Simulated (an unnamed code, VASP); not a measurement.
## Two plane-wave programs on Ag

File INCAR:

```
PREC     = Accurate       # precision mode
ENCUT    = 520            # plane-wave cutoff, eV
EDIFF    = 1E-8           # SCF threshold, eV
ISMEAR   = -1             # smearing method
SIGMA    = 0.05           # smearing width, eV
LREAL    = F              # projectors in reciprocal space
LASPH    = T              # aspherical terms in the spheres
NELM     = 150            # most SCF steps
ALGO     = Normal         # electronic algorithm
ISIF     = 2              # what is computed and relaxed
LWAVE    = F              # write WAVECAR
LCHARG   = F              # write CHGCAR
ISPIN    = 2              # spin polarisation
MAGMOM   = 2 2            # initial moments
LORBIT   = 11             # projections on sites
LMAXMIX  = 4              # l up to which the mixer works
GGA      = PE             # functional
LEFG     = T            
NBANDS   = 22             # bands
```

Contents of KPOINTS:

```
regular mesh
0
Gamma
  14 14 8
```

POSCAR

```
Ag
1.0
    2.8730994975      0.0000000000      0.0000000000
   -1.4365497487      2.4881771524      0.0000000000
    0.0000000000      0.0000000000      4.9816000000
Ag
2
Direct
    0.3333333333      0.6666666667      0.2500000000
    0.6666666667      0.3333333333      0.7500000000
```

Input for the unnamed code:

```yaml
crystal:
  lattice:
    - [2.8730994975, 0.0, 0.0]
    - [-1.4365497487, 2.4881771524, 0.0]
    - [0.0, 0.0, 4.9816]
  atoms:
    - { symbol: Ag, position: [0.3333333333, 0.6666666667, 0.25], spin: 2.0 }
    - { symbol: Ag, position: [0.6666666667, 0.3333333333, 0.75], spin: 2.0 }
kpoints:
  mp_grid: { grid: [14, 14, 8] }
scf:
  occupations: { method: fermi_dirac, width: 0.05 }
hamiltonian:
  xc: pbe
  pseudopotentials: { kind: paw }
output:
  forces: true
  stress: true
  eigenvalues: true
  efg: { contact_densities: true }
  write_density: true
  write_potential: true
  elf: true
  volumetric_format: npy
magnetization:
  spin_polarized: true
basis:
  ecutwfc: "58.8 Ry"
```

Alike in both runs: task electric field gradients; functional PBE; k mesh 14 × 14 × 8; occupations fermi-dirac, width 0.05 eV; collinear spin.

```csv
,VASP,unnamed code
version,VASP 6.6.1,unnamed code
potentials or method,"VASP PAW PBE potentials, release 64 (Ag)","PAW with the unnamed code's default frozen-core files, scalar-relativistic"
plane-wave cutoff (eV),520,800
valence electrons in the cell,22,38
```

|  | VASP | unnamed code | unnamed code less VASP |
| --- | --- | --- | --- |
| gap on the k mesh at the Fermi level (eV) | none | none | - |
| pressure (GPa) | 0.8 | 0.9 | +0.13 |
| traceless stress, the component that is largest in VASP (GPa) | -3.27 | -3.29 | -0.016 |
| net moment per atom (μB) | 0.00 | 0.00 | 0.000 |

A gap of «none» marks a metal or a gap that the smearing closes. VASP's potentials hold 22 valence electrons a cell and the unnamed code's 38, so a difference there can come from the potentials and not from the codes. The unnamed code's warnings: seeded moment not kept.

Run times:

- unnamed code: 21 s of wall time on 1 thread of an Intel Xeon 6975P-C (Granite Rapids), started by `dft run input.yaml --threads 1 --pin off --max-ram 2048MiB --backend cpu --events-out ev --progress --plain --runs-dir out`.

Each run was timed once on a host shared with other jobs, which can slow it. A run may also have computed things that aren't shown. The unnamed code was a development build. These times show the scale of the cost.
